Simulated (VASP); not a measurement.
A run of VASP 6.6.1 is set up as follows.

The input INCAR:

```
  PREC = Accurate
  ENCUT = 520
  EDIFF = 1E-6
  ISMEAR = 0
  SIGMA = 0.03
  LREAL = Auto
  LASPH = True
  NELM = 120
  ALGO = Normal
  ISIF = 2
  LWAVE = False
  LCHARG = True
  GGA = PS
  LELF = True
  LVHAR = True
  NBANDS = 383
  GGA_COMPAT = False
  NELMDL = -8
  NCORE = 4
```

File KPOINTS:

```
regular mesh
0
Gamma
  1 1 1
```

The input POSCAR:

```
Zn36H6C3O37
1.0
    9.7500000000      0.0000000000      0.0000000000
    0.0000000000     10.4140000000      0.0000000000
    0.0000000000      0.0000000000     22.0673593120
Zn O C H
36 37 3 6
Direct
    0.1666666700      0.0000000000      0.1132895000
    0.0000000000      0.2500000000      0.1558045100
   -0.0004062100      0.0015200200      0.2428821400
    0.1661461800      0.2526965200      0.2816557400
    0.1673282300      0.0002960900      0.3739743000
    0.0003701100      0.2722183700      0.3977546100
    0.1666666700      0.5000000000      0.1132895000
    0.0000000000      0.7500000000      0.1558045100
   -0.0008767700      0.5037118700      0.2426720000
    0.1695231800      0.7536713000      0.2842111900
    0.1676843300      0.5045795800      0.3716801700
    0.0011342900      0.7713772000      0.3971355600
    0.5000000000      0.0000000000      0.1132895000
    0.3333333300      0.2500000000      0.1558045100
    0.3334067300      0.0020235500      0.2428099200
    0.5004074200      0.2534823800      0.2820557700
    0.4992355000     -0.0001005800      0.3740228900
    0.3332604700      0.2682168800      0.3966690400
    0.5000000000      0.5000000000      0.1132895000
    0.3333333300      0.7500000000      0.1558045100
    0.3343126600      0.5025672000      0.2426619600
    0.4980203700      0.7536832700      0.2833996000
    0.4987079900      0.5057997300      0.3751199200
    0.3348069100      0.7673299400      0.4125172900
    0.8333333300      0.0000000000      0.1132895000
    0.6666666700      0.2500000000      0.1558045100
    0.6669862900      0.0019867300      0.2428731000
    0.8332323400      0.2540032300      0.2823043400
    0.8330514900      0.0028531800      0.3748358100
    0.6656696800      0.2722078400      0.3980695100
    0.8333333300      0.5000000000      0.1132895000
    0.6666666700      0.7500000000      0.1558045100
    0.6664243700      0.5029292900      0.2432271700
    0.8330313100      0.7532401800      0.2823119500
    0.8328321500      0.5030616700      0.3756553400
    0.6644523700      0.7705535400      0.3982503800
    0.1666666700      0.1885000000      0.1132895000
    0.0000000000      0.4385000000      0.1558045100
   -0.0008220000      0.1914771400      0.2426469600
    0.1664222400      0.4429566300      0.2841408400
    0.1652383600      0.1917210300      0.3694070400
    0.0024435600      0.4479757900      0.4142912200
    0.1666666700      0.6885000000      0.1132895000
    0.0000000000      0.9385000000      0.1558045100
    0.0014302800      0.6929164400      0.2434335700
    0.1664987800      0.9436478000      0.2844494700
    0.1703644400      0.6943195900      0.3715681200
   -0.0000733000      0.9468253300      0.4136376000
    0.5000000000      0.1885000000      0.1132895000
    0.3333333300      0.4385000000      0.1558045100
    0.3335116000      0.1919223600      0.2427254600
    0.4999737600      0.4433561300      0.2856361600
    0.5009484700      0.1913762100      0.3696866100
    0.3313046900      0.4435800600      0.4133403800
    0.5000000000      0.6885000000      0.1132895000
    0.3333333300      0.9385000000      0.1558045100
    0.3330996400      0.6914614100      0.2424163600
    0.5002207900      0.9438209600      0.2843336700
    0.4975017800      0.6946246300      0.3696431700
    0.3330073900      0.9485304700      0.4130883300
    0.8333333300      0.1885000000      0.1132895000
    0.6666666700      0.4385000000      0.1558045100
    0.6670998500      0.1918865200      0.2427190500
    0.8334339200      0.4440322100      0.2857944000
    0.8331551700      0.1936930400      0.3704430700
    0.6652945000      0.4474039800      0.4150153000
    0.8333333300      0.6885000000      0.1132895000
    0.6666666700      0.9385000000      0.1558045100
    0.6659549900      0.6921961000      0.2429235000
    0.8332551600      0.9433787700      0.2851961200
    0.8330697200      0.6926596300      0.3705591500
    0.6666679400      0.9466331500      0.4135647000
    0.3803621600      0.6731686100      0.4919555400
    0.3153381600      0.5885934000      0.5192020600
    0.1626818000      0.5921396300      0.5247471300
    0.3926350100      0.4839960800      0.5509165300
    0.1299002500      0.5585869700      0.5696341700
    0.1155264000      0.5265548000      0.4911020000
    0.1242620000      0.6896304500      0.5166246800
    0.4936995200      0.4713514800      0.5301039000
    0.4055805500      0.5118054900      0.5988017400
    0.3344982300      0.3938806000      0.5501639200
```

Potentials or basis: VASP PAW PBE potentials, release 64 (Zn, O, C, H).

Launch:

```sh
$ cat potpaw_PBE.64/Zn/POTCAR potpaw_PBE.64/O/POTCAR potpaw_PBE.64/C/POTCAR potpaw_PBE.64/H/POTCAR > POTCAR
$ mpirun -np 4 vasp_gam > vasp.out
```

Q: What does it give for the band gap on the k mesh?

A: 0.66 eV.

Q: Estimate the largest force.

A: 1.836 eV/Å.

Forces in eV/Å, atoms in the order of the input:
```
Zn   0.004  1.207  1.359
Zn  -0.010 -0.803 -0.693
Zn   0.000  0.007 -0.016
Zn  -0.001  0.007  0.015
Zn  -0.005 -0.023  0.012
Zn  -0.003  0.051 -0.153
Zn   0.005  1.242  1.351
Zn   0.029 -0.797 -0.607
Zn   0.000  0.006 -0.016
Zn  -0.007  0.006  0.006
Zn  -0.006 -0.020  0.033
Zn   0.005  0.059 -0.138
Zn  -0.002  1.208  1.358
Zn   0.005 -0.798 -0.695
Zn   0.001  0.009 -0.018
Zn   0.001  0.004  0.017
Zn   0.005 -0.024  0.014
Zn   0.002  0.040 -0.157
Zn   0.005  1.238  1.347
Zn  -0.005 -0.787 -0.657
Zn  -0.002  0.010 -0.018
Zn   0.007  0.003  0.012
Zn   0.006 -0.018  0.011
Zn   0.040 -0.038  0.026
Zn  -0.002  1.216  1.351
Zn   0.005 -0.795 -0.690
Zn  -0.002  0.008 -0.016
Zn   0.000  0.004  0.017
Zn  -0.002 -0.029  0.012
Zn   0.007  0.057 -0.154
Zn  -0.010  1.224  1.348
Zn  -0.023 -0.795 -0.629
Zn  -0.001  0.009 -0.016
Zn   0.001  0.008  0.019
Zn  -0.007 -0.023  0.000
Zn  -0.004  0.066 -0.152
O   -0.001 -0.582  0.277
O   -0.015  0.175 -0.627
O    0.000  0.001  0.004
O    0.006 -0.008  0.001
O    0.004  0.013  0.007
O    0.010 -0.040 -0.143
O   -0.018 -0.614  0.253
O   -0.012  0.164 -0.679
O   -0.005 -0.001  0.002
O    0.003 -0.008  0.003
O   -0.022  0.010  0.001
O    0.000 -0.042 -0.185
O    0.000 -0.587  0.273
O    0.010  0.152 -0.664
O   -0.004 -0.001  0.000
O   -0.002 -0.007 -0.009
O   -0.003  0.017  0.005
O    0.004 -0.023 -0.128
O    0.007 -0.612  0.252
O   -0.002  0.175 -0.695
O   -0.002  0.001  0.002
O   -0.002 -0.009  0.008
O    0.017  0.008  0.020
O   -0.001 -0.052 -0.161
O    0.000 -0.588  0.266
O    0.004  0.179 -0.598
O    0.002  0.000  0.000
O    0.001 -0.012 -0.004
O   -0.002  0.016  0.009
O    0.007 -0.056 -0.178
O    0.014 -0.606  0.281
O    0.014  0.172 -0.681
O    0.005  0.001  0.001
O    0.000 -0.007 -0.002
O   -0.004  0.017  0.006
O    0.003 -0.046 -0.182
O    0.087  0.249 -0.317
C   -0.220 -0.308  0.186
C    0.326  0.022  0.030
C   -0.149  0.212 -0.107
H   -0.034 -0.052  0.120
H   -0.079 -0.132 -0.155
H   -0.038  0.140 -0.028
H    0.118 -0.003 -0.055
H    0.011  0.028  0.104
H   -0.073 -0.093  0.005
```

Caveat: the k points lie up to 0.64 Å⁻¹ apart; there is no dipole correction, which matters where the two faces differ; the PAW data sets were made with another functional, which shifts forces and pressure a little.

The PBEsol single point behind this (82 atoms in its input) took 15 min of wall time on 4 MPI ranks of Intel Xeon Platinum 8175M (Skylake/Cascade Lake). The host was shared with other jobs, which can slow a run.
